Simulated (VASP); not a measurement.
# In3SbTe2 (Immm) in VASP: a series of runs

The runs below take In3SbTe2 through single point, with PBEsol, r2SCAN.

Everything below comes from runs of VASP 6.6.1. Logs are shortened: lines on timing, memory, paths and dates and some standing lists are left out, and cuts for length are marked.

## (1) The cell of the first run

The structure is orthorhombic, space group Immm (No. 71). The conventional cell has a = 4.474 Å, b = 6.252 Å, c = 13.026 Å, α = 90.00°, β = 90.00°, γ = 90.00°. In (site symmetry mmm) has 2 Sb at 3.13 Å and 4 Te at 3.16 Å within 4.1 Å. Within 4.0 Å of In (site symmetry mm2) lie 2 Sb at 3.07 Å and 4 Te at 3.13 Å. Sb (site symmetry mmm) has 6 In at 3.07 to 3.13 Å within 4.0 Å. Within 4.1 Å of Te (site symmetry mm2) lie 6 In at 3.13 to 3.16 Å.

## (2) Single point, PBEsol

Input file INCAR:

```
SYSTEM = In3SbTe2
  PREC = Accurate
  ENCUT = 500
  EDIFF = 1E-6
  ISMEAR = 0
  SIGMA = 0.05
  LREAL = .FALSE.
  LASPH = .TRUE.
  NELM = 120
  ALGO = Normal
  ISIF = 2
  LWAVE = .FALSE.
  LCHARG = .FALSE.
  GGA = PS
  NBANDS = 37
  GGA_COMPAT = .FALSE.
```

Input file KPOINTS:

```
regular mesh
0
G
  6 6 6
  0 0 0
```

Input file POSCAR:

```
In3SbTe2
1.0
    4.4737500000      0.0000000000      0.0000000000
    0.0000000000      6.2520420000      0.0000000000
   -2.2368750000     -3.1260210000      6.5127920000
In Sb Te
3 1 2
Direct
    0.0000000000      0.0000000000      0.0000000000
    0.6609620000      0.6609620000      0.3219240000
    0.3390380000      0.3390380000      0.6780760000
    0.0000000000      0.5000000000      0.0000000000
    0.6712700000      0.1712700000      0.3425400000
    0.3287300000      0.8287300000      0.6574600000
```

Potentials or basis: VASP PAW PBE potentials, release 64 (In_d, Sb, Te).

Started as:

```bash
> cat potpaw_PBE.64/In_d/POTCAR potpaw_PBE.64/Sb/POTCAR potpaw_PBE.64/Te/POTCAR > POTCAR
> mpirun -np 1 vasp_std > vasp.out
```

OUTCAR:

```text
SYSTEM = In3SbTe2
   PREC = Accurate
   ENCUT = 500
   EDIFF = 1E-6
   ISMEAR = 0
   LREAL = .FALSE.
   LASPH = .TRUE.
   NELM = 120
   ISIF = 2
   GGA = PS

 ion  position               nearest neighbor table
   1  0.000  0.000  0.000-   4 3.13   4 3.13   5 3.16   6 3.16   5 3.16   6 3.16
   2  0.661  0.661  0.322-   4 3.07   4 3.07   6 3.13   6 3.13   5 3.13   5 3.13
   3  0.339  0.339  0.678-   4 3.07   4 3.07   5 3.13   5 3.13   6 3.13   6 3.13
   4  0.000  0.500  0.000-   2 3.07   3 3.07   3 3.07   2 3.07   1 3.13   1 3.13
   5  0.671  0.171  0.343-   3 3.13   3 3.13   2 3.13   2 3.13   1 3.16   1 3.16
   6  0.329  0.829  0.657-   2 3.13   2 3.13   3 3.13   3 3.13   1 3.16   1 3.16

  LATTYP: Found a body centered orthorhombic cell.
 ALAT       =     4.4737500000
 B/A-ratio  =     1.3974947192
 C/A-ratio  =     2.9115583124

  Lattice vectors:

 A1 = (   2.2368750000,   3.1260210000,  -6.5127920000)
 A2 = (  -2.2368750000,  -3.1260210000,  -6.5127920000)
 A3 = (  -2.2368750000,   3.1260210000,   6.5127920000)

Analysis of symmetry for initial positions (statically):
=====================================================================
 Subroutine PRICEL returns:
 Original cell was already a primitive cell.

 Routine SETGRP: Setting up the symmetry group for a
 body centered orthorhombic supercell.

 Subroutine GETGRP returns: Found  8 space group operations
 (whereof  8 operations were pure point group operations)
 out of a pool of  8 trial point group operations.

The static configuration has the point symmetry D_2h.

Analysis of symmetry for dynamics (positions and initial velocities):
=====================================================================
 Subroutine PRICEL returns:
 Original cell was already a primitive cell.

 Routine SETGRP: Setting up the symmetry group for a
 body centered orthorhombic supercell.

 Subroutine GETGRP returns: Found  8 space group operations
 (whereof  8 operations were pure point group operations)
 out of a pool of  8 trial point group operations.

The dynamic configuration has the point symmetry D_2h.

 Subroutine INISYM returns: Found  8 space group operations
 (whereof  8 operations are pure point group operations),
 and found     1 'primitive' translations

----------------------------------------------------------------------------------------

                                     Primitive cell

  volume of cell :     182.1633

  direct lattice vectors                    reciprocal lattice vectors
     4.473750000  0.000000000  0.000000000     0.223526125  0.000000000  0.076771990
     0.000000000  6.252042000  0.000000000     0.000000000  0.159947742  0.076771990
    -2.236875000 -3.126021000  6.512792000     0.000000000  0.000000000  0.153543979

  length of vectors
     4.473750000  6.252042000  7.562544327     0.236342689  0.177418202  0.153543979

  position of ions in fractional coordinates (direct lattice)
     0.000000000  0.000000000  0.000000000
     0.660962000  0.660962000  0.321924000
     0.339038000  0.339038000  0.678076000
     0.000000000  0.500000000  0.000000000
     0.671270000  0.171270000  0.342540000
     0.328730000  0.828730000  0.657460000

  ion indices of the primitive-cell ions
   primitive index   ion index
                 1           1
                 2           2
                 3           3
                 4           4
                 5           5
                 6           6

----------------------------------------------------------------------------------------

 KPOINTS: regular mesh

Automatic generation of k-mesh.
 Grid dimensions read from file:
 generate k-points for:    6    6    6

 Generating k-lattice:

  Cartesian coordinates                     Fractional coordinates (reciprocal lattice)
     0.037254354  0.000000000  0.012795332     0.166666667  0.000000000 -0.000000000
     0.000000000  0.026657957  0.012795332     0.000000000  0.166666667 -0.000000000
     0.000000000  0.000000000  0.025590663     0.000000000  0.000000000  0.166666667

  Length of vectors
     0.039390448  0.029569700  0.025590663

  Shift w.r.t. Gamma in fractional coordinates (k-lattice)
     0.000000000  0.000000000  0.000000000

 Subroutine IBZKPT returns following result:
 ===========================================

 Found     46 irreducible k-points:

 Following reciprocal coordinates:
            Coordinates               Weight
  0.000000  0.000000  0.000000      1.000000
  0.166667  0.000000  0.000000      4.000000
  0.333333  0.000000  0.000000      4.000000
  0.500000  0.000000  0.000000      2.000000
  0.000000  0.166667  0.000000      4.000000
  0.166667  0.166667  0.000000      8.000000
[... 16 lines left out ...]
  0.333333  0.000000  0.166667      4.000000
  0.500000  0.000000  0.166667      4.000000
 [... further k-points ...]
   k-points           NKPTS =     46   k-points in BZ     NKDIM =     46   number of bands    NBANDS=     37
   number of dos      NEDOS =    301   number of ions     NIONS =      6
   total plane-waves  NPLWV =  96768
   dimension x,y,z NGX =    36 NGY =   48 NGZ =   56
   dimension x,y,z NGXF=    72 NGYF=   96 NGZF=  112
   ions per type =               3   1   2
   NGX,Y,Z   is equivalent  to a cutoff of  13.38, 12.76, 12.31 a.u.
   NGXF,Y,Z  is equivalent  to a cutoff of  26.76, 25.53, 24.62 a.u.
 SYSTEM =  In3SbTe2
   PREC   = accura    normal or accurate (medium, high low for compatibility)
   ISTART =      0    job   : 0-new  1-cont  2-samecut
   ICHARG =      2    charge: 1-file 2-atom 10-const
   ISPIN  =      1    spin polarized calculation?
   LNONCOLLINEAR =      F non collinear calculations
   LSORBIT =      F    spin-orbit coupling
   LASPH  =      T    aspherical Exc in radial PAW
   ENCUT  =  500.0 eV  36.75 Ry    6.06 a.u.   8.16 11.40 13.79*2*pi/ulx,y,z
   NELM   =    120;   NELMIN=  2; NELMDL= -5     # of ELM steps
   EDIFF  = 0.1E-05   stopping-criterion for ELM
   LREAL  =      F    real-space projection
   EDIFFG = 0.1E-04   stopping-criterion for IOM
   NSW    =      0    number of steps for IOM
   IBRION =     -1    ionic relax: 0-MD 1-quasi-New 2-CG
   NFREE  =      0    steps in history (QN), initial steepest desc. (CG)
   ISIF   =      2    stress and relaxation
   ISYM   =      2    0-nonsym 1-usesym 2-fastsym
   POTIM  = 0.5000    time-step for ionic-motion
   TEBEG  =    0.0;   TEEND  =   0.0 temperature during run
   PSTRESS=    0.0 pullay stress
   NELECT =      56.0000    total number of electrons
   NUPDOWN=      -1.0000    fix difference up-down
   EMIN   =  10.00;   EMAX   =-10.00  energy-range for DOS
   EFERMI =   0.00;   METHOD = LEGACY
   ISMEAR =     0;   SIGMA  =   0.05  broadening in eV -4-tet -1-fermi 0-gaus
   EFERMI_NEDOS =   21; number of points for ismear=-14 and -15
   IALGO  =     38    algorithm
   IMIX   =      4    mixing-type and parameters
     AMIX     =   0.40;   BMIX     =  1.00
     AMIX_MAG =   1.60;   BMIX_MAG =  1.00
  volume/ion in A,a.u.               =      30.36       204.88
  Fermi-wavevector in a.u.,A,eV,Ry     =   1.104885  2.087931 16.609608  1.220772
  Thomas-Fermi vector in A             =   2.241365
   LORBIT       =      0    0 simple, 1 ext, 2 COOP (PROOUT), +10 PAW based schemes
   GGA     = PS    functional components
   LHFCALC =     F    Hartree Fock is set to
   AEXX    =    0.0000 exact exchange contribution
   IVDW    =     0    specifies the selected vdW correction
   LEPSILON=     F    determine dielectric tensor
   LRPA    =     F    only Hartree local field effects (RPA)
 non-spin polarized calculation
 Gauss-broadening in eV      SIGMA  =   0.05
  energy-cutoff  :      500.00
  volume of cell :      182.16
 maximum number of plane-waves:      4646
 NGX is ok and might be reduce to    36

 number of electron      55.9999999 magnetization

 Free energy of the ion-electron system (eV)
  ---------------------------------------------------
  ext. energy  EPLUGINS =         0.00000000
  ---------------------------------------------------
  free energy    TOTEN  =       -21.72124606 eV

  energy without entropy =      -21.71914445  energy(sigma->0) =      -21.72019525

 E-fermi :   6.2296     XC(G=0):  -9.6584

 val. band max:        6.1955081656   @ k =   0.0000   0.1667   0.0000
 cond. band min:       6.2527931474   @ k =   0.1667   0.0000   0.1667
 fundamental gap:      0.0572849818
 Fermi energy:         6.2296441980

 k-point     1 :       0.0000    0.0000    0.0000
  band No.  band energies     occupation
      1      -8.3724      2.00000
      2      -8.3408      2.00000
      3      -8.2882      2.00000
      4      -8.2872      2.00000
      5      -8.2736      2.00000
      6      -8.2697      2.00000
[... 29 lines left out ...]
     36      11.7440      0.00000
     37      11.7799      0.00000

 k-point     2 :       0.1667    0.0000    0.0000
  band No.  band energies     occupation
      1      -8.3820      2.00000
      2      -8.3511      2.00000
      3      -8.2901      2.00000
      4      -8.2857      2.00000
      5      -8.2796      2.00000
      6      -8.2662      2.00000
[... 29 lines left out ...]
     36      11.3692      0.00000
     37      11.6518      0.00000

 k-point     3 :       0.3333    0.0000    0.0000
  band No.  band energies     occupation
      1      -8.4005      2.00000
      2      -8.3690      2.00000
      3      -8.3109      2.00000
      4      -8.2847      2.00000
      5      -8.2786      2.00000
      6      -8.2645      2.00000
[... 29 lines left out ...]
     36      11.2793      0.00000
     37      11.3877      0.00000

 k-point     4 :       0.5000    0.0000    0.0000
  band No.  band energies     occupation
      1      -8.4166      2.00000
      2      -8.3580      2.00000
      3      -8.3362      2.00000
      4      -8.2863      2.00000
      5      -8.2766      2.00000
      6      -8.2697      2.00000
[... 29 lines left out ...]
     36      11.5092      0.00000
     37      11.6425      0.00000
[... 683 lines left out ...]
      1      -8.3914      2.00000
      2      -8.3454      2.00000
      3      -8.2980      2.00000
      4      -8.2828      2.00000
      5      -8.2743      2.00000
      6      -8.2618      2.00000
[... 29 lines left out ...]
     36      10.7076      0.00000
     37      11.2603      0.00000

 k-point    23 :       0.3333    0.0000    0.1667
  band No.  band energies     occupation
      1      -8.3944      2.00000
      2      -8.3640      2.00000
      3      -8.3335      2.00000
      4      -8.2841      2.00000
      5      -8.2724      2.00000
      6      -8.2675      2.00000
[... 29 lines left out ...]
     36      11.6690      0.00000
     37      11.9416      0.00000

 k-point    24 :       0.5000    0.0000    0.1667
  band No.  band energies     occupation
      1      -8.4087      2.00000
      2      -8.3783      2.00000
      3      -8.3218      2.00000
      4      -8.2918      2.00000
      5      -8.2715      2.00000
      6      -8.2679      2.00000
[... 29 lines left out ...]
     36      11.4799      0.00000
     37      12.4821      0.00000

 [... further k-points ...]

------------------------ aborting loop because EDIFF is reached ----------------------------------------

  FORCE on cell =-STRESS in cart. coord.  units (eV):
  Direction    XX          YY          ZZ          XY          YZ          ZX
  --------------------------------------------------------------------------------------
  -------------------------------------------------------------------------------------
  Total       -3.6254710     -3.1030498     -2.8287994     -0.0000000      0.0000000      0.0000000
  in kB      -31.8870399    -27.2921983    -24.8800885     -0.0000000      0.0000000      0.0000000
  external PRESSURE =     -28.0197756 kB  Pullay stress =       0.0000000 kB

 VOLUME and BASIS-vectors are now :
 -----------------------------------------------------------------------------
  energy-cutoff  :      500.00
  volume of cell :      182.16
      direct lattice vectors                 reciprocal lattice vectors
     4.473750000  0.000000000  0.000000000     0.223526125  0.000000000  0.076771990
     0.000000000  6.252042000  0.000000000     0.000000000  0.159947742  0.076771990
    -2.236875000 -3.126021000  6.512792000     0.000000000  0.000000000  0.153543979

 POSITION                                       TOTAL-FORCE (eV/Angst)
 -----------------------------------------------------------------------------------
      0.00000      0.00000      0.00000         0.000000      0.000000      0.000000
      2.23687      3.12602      2.09662        -0.000000      0.000000     -0.085006
      0.00000      0.00000      4.41617         0.000000     -0.000000      0.085006
      0.00000      3.12602      0.00000         0.000000      0.000000      0.000000
      2.23687      0.00000      2.23089         0.000000      0.000000     -0.002424
      0.00000      3.12602      4.28190        -0.000000      0.000000      0.002424
 -----------------------------------------------------------------------------------
    total drift:                               -0.000000     -0.000000      0.000000

  FREE ENERGIE OF THE ION-ELECTRON SYSTEM (eV)
  ---------------------------------------------------
  free  energy   TOTEN  =       -21.7212460571 eV

  energy  without entropy=      -21.7191444475  energy(sigma->0) =      -21.72019525
```

Wall time 3.5 min (1 thread of Oxide Virtual Turin-like, shared host); peak memory 0.44 GiB.

What came out:

```
Free energy            : -21.7212 eV
Pressure               : -2.8 GPa
Largest force          : 0.085 eV/Å
Band gap on the k mesh : zero (bands 28 and 29 overlap by 2.02 eV)
```

Forces in eV/Å, atoms in the order of the input:
```
In   0.000  0.000  0.000
In   0.000  0.000 -0.085
In   0.000  0.000  0.085
Sb   0.000  0.000  0.000
Te   0.000  0.000 -0.002
Te   0.000  0.000  0.002
```

Levels at points of the mesh, in eV from the Fermi level:
| k point | band 24 | band 25 | band 26 | band 27 | band 28 | band 29 | band 30 | band 31 | band 32 | band 33 |
| --- | --- | --- | --- | --- | --- | --- | --- | --- | --- | --- |
| (0.00, 0.00, 0.00) | -1.87 | -1.80 | -1.05 | -0.95 | -0.94 | -0.69 | -0.26 | 3.93 | 3.94 | 4.13 |
| (0.50, 0.00, 0.00) | -3.10 | -2.77 | -2.45 | -2.33 | -1.86 | -0.05 | 0.46 | 2.97 | 3.31 | 3.41 |
| (0.00, 0.50, 0.00) | -1.86 | -1.33 | -0.88 | -0.60 | -0.05 | 0.31 | 1.35 | 2.03 | 2.13 | 2.20 |
| (0.50, 0.50, 0.00) | -2.98 | -2.76 | -0.84 | -0.58 | 0.32 | 1.20 | 1.46 | 2.19 | 2.31 | 2.34 |
| (0.00, 0.00, 0.50) | -2.55 | -2.32 | -1.74 | -1.05 | -0.16 | 1.27 | 1.68 | 2.34 | 2.38 | 2.65 |

Caveat: the PAW data sets were made with another functional, which shifts forces and pressure a little; spin-orbit coupling is left out, which moves the levels of the heavy elements.

[end of part 1 of 2]

The gap in the log of VASP goes by the Fermi energy; the results here count the filled bands.